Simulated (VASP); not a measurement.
Here is a VASP 6.6.1 calculation.

File INCAR:

```
ALGO = Normal
EDIFF = 1E-7
ENCUT = 520
ISIF = 2
ISMEAR = -1
LASPH = T
LCHARG = F
LREAL = F
LWAVE = F
NBANDS = 18
NELM = 100
PREC = Accurate
SIGMA = 0.05
```

KPOINTS

```
k-points
0
Gamma
  8 8 4
```

Contents of POSCAR:

```
Sc
1.0
    3.3090000000      0.0000000000      0.0000000000
   -1.6545000000      2.8656780611      0.0000000000
    0.0000000000      0.0000000000      5.2733000000
Sc
2
Direct
    0.1609869694      0.5798760240      0.2500000000
    0.8390130146      0.9201239441      0.7500000000
```

Potentials or basis: VASP PAW LDA potentials, release 64 (Sc_sv).

The run is started by

```console
$ cat potpaw_LDA.64/Sc_sv/POTCAR > POTCAR
$ mpirun -np 1 vasp_std > vasp.out
```

**Question.** Predict the pressure.

**Answer.** -5.3 GPa.

**Question.** Predict the band gap on the k mesh.

**Answer.** Zero (bands 11 and 12 overlap by 1.32 eV).

**Question.** Estimate the largest force.

**Answer.** 0.049 eV/Å.

Stress tensor (GPa, compression positive):
```
-4.77 -0.13  0.00
-0.13 -4.58  0.00
 0.00  0.00 -6.62
```

Caveat: the cell stands under tension.

Timing: the LDA single point behind this (2 atoms in its input) took 2.2 min (wall time) on one MPI rank of Intel Xeon (Emerald Rapids). The host was shared, so the time is rough.
